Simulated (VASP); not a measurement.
# AcAs (P6_3/mmc) in VASP: further runs

AcAs is run at these levels: PBEsol; tasks: single point.

Everything below comes from runs of VASP 6.6.1. Logs are shortened: lines on timing, memory, paths and dates and some standing lists are left out, and cuts for length are marked.

### Step 1. The cell of the first run

It takes space group P6_3/mmc (No. 194, hexagonal). Conventional cell: a = 4.414 Å, b = 4.414 Å, c = 7.774 Å, α = 90.00°, β = 90.00°, γ = 120.00°. Within 4.2 Å of Ac (site symmetry -3m) lie 6 As at 3.21 Å and 2 Ac at 3.89 Å. As (site symmetry -6m2) has 6 Ac at 3.21 Å within 4.2 Å.

### Step 2. Single point, PBEsol

Contents of INCAR:

```
SYSTEM = AcAs
PREC = Accurate
ENCUT = 520
EDIFF = 1E-7
ISMEAR = 0
SIGMA = 0.05
LREAL = .False.
LASPH = .True.
NELM = 100
ALGO = Normal
ISIF = 2
LWAVE = .False.
LCHARG = .False.
GGA = PS
NBANDS = 24
```

Contents of KPOINTS:

```
Automatic mesh
0
Gamma
  8 8 4
  0 0 0
```

Contents of POSCAR:

```
AcAs
1.0
    4.4144878411      0.0000000000      0.0000000000
   -2.2072439205      3.8230586151      0.0000000000
    0.0000000000      0.0000000000      7.7744103730
Ac As
2 2
Direct
    0.0000000000      0.0000000000      0.0000000000
    0.0000000000      0.0000000000      0.5000000000
    0.3333333333      0.6666666667      0.2500000000
    0.6666666667      0.3333333333      0.7500000000
```

Potentials or basis: VASP PAW PBE potentials, release 64 (Ac, As).

Command:

```
$ cat potpaw_PBE.64/Ac/POTCAR potpaw_PBE.64/As/POTCAR > POTCAR
$ mpirun -np 1 vasp_std > vasp.out
```

OUTCAR:

```text
SYSTEM = AcAs
   PREC = Accurate
   ENCUT = 520
   EDIFF = 1E-7
   ISMEAR = 0
   LREAL = .False.
   LASPH = .True.
   NELM = 100
   ISIF = 2
   GGA = PS

 ion  position               nearest neighbor table
   1  0.000  0.000  0.000-   3 3.21   4 3.21   3 3.21   4 3.21   4 3.21   3 3.21
   2  0.000  0.000  0.500-   3 3.21   4 3.21   3 3.21   4 3.21   4 3.21   3 3.21
   3  0.333  0.667  0.250-   1 3.21   2 3.21   1 3.21   2 3.21   1 3.21   2 3.21
   4  0.667  0.333  0.750-   1 3.21   2 3.21   1 3.21   2 3.21   1 3.21   2 3.21

  LATTYP: Found a hexagonal cell.
 ALAT       =     4.4144878411
 C/A-ratio  =     1.7611126484

  Lattice vectors:

 A1 = (   4.4144878411,   0.0000000000,   0.0000000000)
 A2 = (  -2.2072439205,   3.8230586151,   0.0000000000)
 A3 = (   0.0000000000,   0.0000000000,   7.7744103730)

Analysis of symmetry for initial positions (statically):
=====================================================================
 Subroutine PRICEL returns:
 Original cell was already a primitive cell.

 Routine SETGRP: Setting up the symmetry group for a
 hexagonal supercell.

 Subroutine GETGRP returns: Found 24 space group operations
 (whereof 12 operations were pure point group operations)
 out of a pool of 24 trial point group operations.

The static configuration has the point symmetry D_3d.
 The point group associated with its full space group is D_6h.

Analysis of symmetry for dynamics (positions and initial velocities):
=====================================================================
 Subroutine PRICEL returns:
 Original cell was already a primitive cell.

 Routine SETGRP: Setting up the symmetry group for a
 hexagonal supercell.

 Subroutine GETGRP returns: Found 24 space group operations
 (whereof 12 operations were pure point group operations)
 out of a pool of 24 trial point group operations.

The dynamic configuration has the point symmetry D_3d.
 The point group associated with its full space group is D_6h.

 Subroutine INISYM returns: Found 24 space group operations
 (whereof 12 operations are pure point group operations),
 and found     1 'primitive' translations

----------------------------------------------------------------------------------------

                                     Primitive cell

  volume of cell :     131.2075

  direct lattice vectors                    reciprocal lattice vectors
     4.414487841  0.000000000  0.000000000     0.226526844  0.130785335  0.000000000
    -2.207243920  3.823058615  0.000000000     0.000000000  0.261570669  0.000000000
     0.000000000  0.000000000  7.774410373     0.000000000  0.000000000  0.128627118

  length of vectors
     4.414487841  4.414487841  7.774410373     0.261570669  0.261570669  0.128627118

  position of ions in fractional coordinates (direct lattice)
     0.000000000  0.000000000  0.000000000
     0.000000000  0.000000000  0.500000000
     0.333333333  0.666666667  0.250000000
     0.666666667  0.333333333  0.750000000

  ion indices of the primitive-cell ions
   primitive index   ion index
                 1           1
                 2           2
                 3           3
                 4           4

----------------------------------------------------------------------------------------

 KPOINTS: Automatic mesh

Automatic generation of k-mesh.
 Grid dimensions read from file:
 generate k-points for:    8    8    4

 Generating k-lattice:

  Cartesian coordinates                     Fractional coordinates (reciprocal lattice)
     0.028315856  0.016348167  0.000000000     0.125000000 -0.000000000  0.000000000
     0.000000000  0.032696334  0.000000000     0.000000000  0.125000000  0.000000000
     0.000000000  0.000000000  0.032156779     0.000000000  0.000000000  0.250000000

  Length of vectors
     0.032696334  0.032696334  0.032156779

  Shift w.r.t. Gamma in fractional coordinates (k-lattice)
     0.000000000  0.000000000  0.000000000

 Subroutine IBZKPT returns following result:
 ===========================================

 Found     30 irreducible k-points:

 Following reciprocal coordinates:
            Coordinates               Weight
  0.000000  0.000000  0.000000      1.000000
  0.125000  0.000000  0.000000      6.000000
  0.250000  0.000000  0.000000      6.000000
  0.375000  0.000000  0.000000      6.000000
  0.500000  0.000000  0.000000      3.000000
  0.125000  0.125000  0.000000      6.000000
[... 16 lines left out ...]
  0.250000  0.000000  0.500000      6.000000
  0.375000  0.000000  0.500000      6.000000
 [... further k-points ...]
   k-points           NKPTS =     30   k-points in BZ     NKDIM =     30   number of bands    NBANDS=     24
   number of dos      NEDOS =    301   number of ions     NIONS =      4
   total plane-waves  NPLWV =  77760
   dimension x,y,z NGX =    36 NGY =   36 NGZ =   60
   dimension x,y,z NGXF=    72 NGYF=   72 NGZF=  120
   ions per type =               2   2
   NGX,Y,Z   is equivalent  to a cutoff of  13.56, 13.56, 12.83 a.u.
   NGXF,Y,Z  is equivalent  to a cutoff of  27.11, 27.11, 25.66 a.u.
 SYSTEM =  AcAs
   PREC   = accura    normal or accurate (medium, high low for compatibility)
   ISTART =      0    job   : 0-new  1-cont  2-samecut
   ICHARG =      2    charge: 1-file 2-atom 10-const
   ISPIN  =      1    spin polarized calculation?
   LNONCOLLINEAR =      F non collinear calculations
   LSORBIT =      F    spin-orbit coupling
   LASPH  =      T    aspherical Exc in radial PAW
   ENCUT  =  520.0 eV  38.22 Ry    6.18 a.u.   8.21  8.21 14.46*2*pi/ulx,y,z
   NELM   =    100;   NELMIN=  2; NELMDL= -5     # of ELM steps
   EDIFF  = 0.1E-06   stopping-criterion for ELM
   LREAL  =      F    real-space projection
   EDIFFG = 0.1E-05   stopping-criterion for IOM
   NSW    =      0    number of steps for IOM
   IBRION =     -1    ionic relax: 0-MD 1-quasi-New 2-CG
   NFREE  =      0    steps in history (QN), initial steepest desc. (CG)
   ISIF   =      2    stress and relaxation
   ISYM   =      2    0-nonsym 1-usesym 2-fastsym
   POTIM  = 0.5000    time-step for ionic-motion
   TEBEG  =    0.0;   TEEND  =   0.0 temperature during run
   PSTRESS=    0.0 pullay stress
   NELECT =      32.0000    total number of electrons
   NUPDOWN=      -1.0000    fix difference up-down
   EMIN   =  10.00;   EMAX   =-10.00  energy-range for DOS
   EFERMI =   0.00;   METHOD = LEGACY
   ISMEAR =     0;   SIGMA  =   0.05  broadening in eV -4-tet -1-fermi 0-gaus
   EFERMI_NEDOS =   21; number of points for ismear=-14 and -15
   IALGO  =     38    algorithm
   IMIX   =      4    mixing-type and parameters
     AMIX     =   0.40;   BMIX     =  1.00
     AMIX_MAG =   1.60;   BMIX_MAG =  1.00
  volume/ion in A,a.u.               =      32.80       221.36
  Fermi-wavevector in a.u.,A,eV,Ry     =   1.022834  1.932876 14.234277  1.046190
  Thomas-Fermi vector in A             =   2.156535
   LORBIT       =      0    0 simple, 1 ext, 2 COOP (PROOUT), +10 PAW based schemes
   GGA     = PS    functional components
   LHFCALC =     F    Hartree Fock is set to
   AEXX    =    0.0000 exact exchange contribution
   IVDW    =     0    specifies the selected vdW correction
   LEPSILON=     F    determine dielectric tensor
   LRPA    =     F    only Hartree local field effects (RPA)
 non-spin polarized calculation
 Gauss-broadening in eV      SIGMA  =   0.05
  energy-cutoff  :      520.00
  volume of cell :      131.21
 maximum number of plane-waves:      3548
 NGX is ok and might be reduce to    36
   NGX = 17   NGY = 17   NGZ = 29

 number of electron      31.9999998 magnetization

 Free energy of the ion-electron system (eV)
  ---------------------------------------------------
  ext. energy  EPLUGINS =         0.00000000
  ---------------------------------------------------
  free energy    TOTEN  =       -24.23311670 eV

  energy without entropy =      -24.23250852  energy(sigma->0) =      -24.23281261

 E-fermi :   4.9240     XC(G=0):  -9.6113

 val. band max:        4.9160566106   @ k =   0.0000   0.0000   0.0000
 cond. band min:       4.9314174091   @ k =   0.5000   0.0000   0.0000
 fundamental gap:      0.0153607984
 Fermi energy:         4.9239752898

 k-point     1 :       0.0000    0.0000    0.0000
  band No.  band energies     occupation
      1     -29.8852      2.00000
      2     -29.8394      2.00000
      3     -10.4597      2.00000
      4      -9.5057      2.00000
      5      -9.5057      2.00000
      6      -9.3859      2.00000
[... 16 lines left out ...]
     23       7.9571      0.00000
     24       9.5959      0.00000

 k-point     2 :       0.1250    0.0000    0.0000
  band No.  band energies     occupation
      1     -29.8825      2.00000
      2     -29.8369      2.00000
      3     -10.4231      2.00000
      4      -9.6193      2.00000
      5      -9.5245      2.00000
      6      -9.4597      2.00000
[... 16 lines left out ...]
     23       8.7760      0.00000
     24       9.3426      0.00000

 k-point     3 :       0.2500    0.0000    0.0000
  band No.  band energies     occupation
      1     -29.8759      2.00000
      2     -29.8308      2.00000
      3     -10.3327      2.00000
      4      -9.8648      2.00000
      5      -9.6301      2.00000
      6      -9.5693      2.00000
[... 16 lines left out ...]
     23       9.2738      0.00000
     24       9.5130      0.00000

 k-point     4 :       0.3750    0.0000    0.0000
  band No.  band energies     occupation
      1     -29.8693      2.00000
      2     -29.8247      2.00000
      3     -10.2488      2.00000
      4     -10.0691      2.00000
      5      -9.7910      2.00000
      6      -9.6134      2.00000
[... 16 lines left out ...]
     23       9.3438      0.00000
     24       9.6133      0.00000

 k-point     5 :       0.5000    0.0000    0.0000
  band No.  band energies     occupation
      1     -29.8666      2.00000
      2     -29.8222      2.00000
      3     -10.2408      2.00000
      4     -10.1187      2.00000
      5      -9.8551      2.00000
      6      -9.6314      2.00000
[... 16 lines left out ...]
     23       9.6869      0.00000
     24       9.7625      0.00000

 k-point     6 :       0.1250    0.1250    0.0000
  band No.  band energies     occupation
      1     -29.8778      2.00000
      2     -29.8326      2.00000
      3     -10.3590      2.00000
      4      -9.7861      2.00000
      5      -9.5730      2.00000
      6      -9.5688      2.00000
[... 16 lines left out ...]
     23       9.1832      0.00000
     24       9.3017      0.00000
[... 379 lines left out ...]
 k-point    21 :       0.0000    0.0000    0.5000
  band No.  band energies     occupation
      1     -29.8624      2.00000
      2     -29.8624      2.00000
      3      -9.9457      2.00000
      4      -9.9457      2.00000
      5      -9.4465      2.00000
      6      -9.4465      2.00000
[... 16 lines left out ...]
     23       8.9678      0.00000
     24       8.9942      0.00000

 k-point    22 :       0.1250    0.0000    0.5000
  band No.  band energies     occupation
      1     -29.8598      2.00000
      2     -29.8598      2.00000
      3      -9.9240      2.00000
      4      -9.9240      2.00000
      5      -9.5323      2.00000
      6      -9.5323      2.00000
[... 16 lines left out ...]
     23       8.4078      0.00000
     24       8.4078      0.00000

 k-point    23 :       0.2500    0.0000    0.5000
  band No.  band energies     occupation
      1     -29.8534      2.00000
      2     -29.8534      2.00000
      3      -9.8868      2.00000
      4      -9.8868      2.00000
      5      -9.7091      2.00000
      6      -9.7091      2.00000
[... 16 lines left out ...]
     23       8.5613      0.00000
     24       8.5613      0.00000

 k-point    24 :       0.3750    0.0000    0.5000
  band No.  band energies     occupation
      1     -29.8471      2.00000
      2     -29.8471      2.00000
      3      -9.9636      2.00000
      4      -9.9636      2.00000
      5      -9.7539      2.00000
      6      -9.7539      2.00000
[... 16 lines left out ...]
     23       9.3606      0.00000
     24       9.3606      0.00000

 [... further k-points ...]
[... 5 lines left out ...]
  --------------------------------------------------------------------------------------
  -------------------------------------------------------------------------------------
  Total        0.0543387      0.0543387      0.0856585      0.0000000      0.0000000     -0.0000000
  in kB        0.6635310      0.6635310      1.0459777      0.0000000      0.0000000     -0.0000000
  external PRESSURE =       0.7910132 kB  Pullay stress =       0.0000000 kB

 VOLUME and BASIS-vectors are now :
 -----------------------------------------------------------------------------
  energy-cutoff  :      520.00
  volume of cell :      131.21
      direct lattice vectors                 reciprocal lattice vectors
     4.414487841  0.000000000  0.000000000     0.226526844  0.130785335  0.000000000
    -2.207243920  3.823058615  0.000000000     0.000000000  0.261570669  0.000000000
     0.000000000  0.000000000  7.774410373     0.000000000  0.000000000  0.128627118

 POSITION                                       TOTAL-FORCE (eV/Angst)
 -----------------------------------------------------------------------------------
      0.00000      0.00000      0.00000         0.000000      0.000000      0.000000
      0.00000      0.00000      3.88721         0.000000      0.000000      0.000000
     -0.00000      2.54871      1.94360         0.000000     -0.000000      0.000000
      2.20724      1.27435      5.83081        -0.000000      0.000000     -0.000000
 -----------------------------------------------------------------------------------
    total drift:                               -0.000000      0.000000     -0.000000

  FREE ENERGIE OF THE ION-ELECTRON SYSTEM (eV)
  ---------------------------------------------------
  free  energy   TOTEN  =       -24.2331166997 eV

  energy  without entropy=      -24.2325085154  energy(sigma->0) =      -24.23281261
```

Wall time 1.8 min (1 thread of Intel Xeon Platinum 8259CL at 2.50GHz (Skylake/Cascade Lake), shared host); peak memory 0.33 GiB.

What came out:

- Free energy: -24.2331 eV
- Pressure: 0.1 GPa
- Band gap on the k mesh: zero (bands 16 and 17 overlap by 0.03 eV)

Levels at points of the mesh, in eV from the Fermi level:
```tsv
k point	band 13	band 14	band 15	band 16	band 17	band 18	band 19	band 20
(0.00, 0.00, 0.00)	-1.50	-0.21	-0.01	0.04	0.04	2.02	2.02	2.15
(0.50, 0.00, 0.00)	-1.68	-0.96	-0.51	-0.17	0.01	1.96	3.81	4.32
(0.00, 0.00, 0.50)	-0.91	-0.91	-0.91	-0.91	1.75	1.75	2.65	2.65
(0.50, 0.00, 0.50)	-1.26	-1.26	-1.02	-1.02	1.33	1.33	3.37	3.37
```

Caveat: the PAW data sets were made with another functional, which shifts forces and pressure a little; spin-orbit coupling is left out, which moves the levels of the heavy elements.

### Step 3. Single point, PBEsol

Contents of INCAR:

```
  ALGO = Normal
  EDIFF = 1E-6
  ENCUT = 520
  GGA = PS
  ISIF = 2
  ISMEAR = 0
  LASPH = T
  LCHARG = F
  LREAL = F
  LWAVE = F
  NBANDS = 24
  NELM = 100
  PREC = Accurate
  SIGMA = 0.05
```

Contents of KPOINTS:

```
k-points
0
Gamma
  8 8 4
```

Contents of POSCAR:

```
AcAs
1.0
    4.4157964479      0.0000000000      0.0000000000
   -2.2078982239      3.8241919018      0.0000000000
    0.0000000000      0.0000000000      7.7767149771
Ac As
2 2
Direct
    0.0000000000      0.0000000000      0.0000000000
    0.0000000000      0.0000000000      0.5000000000
    0.3333333333      0.6666666667      0.2500000000
    0.6666666667      0.3333333333      0.7500000000
```

Potentials or basis: VASP PAW PBE potentials, release 64 (Ac, As).

Command:

```
$ cat potpaw_PBE.64/Ac/POTCAR potpaw_PBE.64/As/POTCAR > POTCAR
$ mpirun -np 1 vasp_std > vasp.out
```

Wall time 94 s (1 thread of Intel Xeon Platinum 8259CL at 2.50GHz (Skylake/Cascade Lake), shared host); peak memory 0.32 GiB.

Results (log left out):

| Quantity | Value |
| --- | --- |
| Free energy | -24.2332 eV |
| Pressure | 0.0 GPa |
| Band gap on the k mesh | zero (bands 16 and 17 overlap by 0.03 eV) |

Levels at points of the mesh, in eV from the Fermi level:
```csv
k point,band 13,band 14,band 15,band 16,band 17,band 18,band 19,band 20
"(0.00, 0.00, 0.00)",-1.50,-0.21,-0.01,0.04,0.04,2.02,2.02,2.15
"(0.50, 0.00, 0.00)",-1.68,-0.96,-0.51,-0.17,0.01,1.96,3.81,4.32
"(0.00, 0.00, 0.50)",-0.91,-0.91,-0.91,-0.91,1.75,1.75,2.65,2.65
"(0.50, 0.00, 0.50)",-1.26,-1.26,-1.02,-1.02,1.32,1.32,3.36,3.36
```

Caveat: the PAW data sets were made with another functional, which shifts forces and pressure a little; spin-orbit coupling is left out, which moves the levels of the heavy elements.
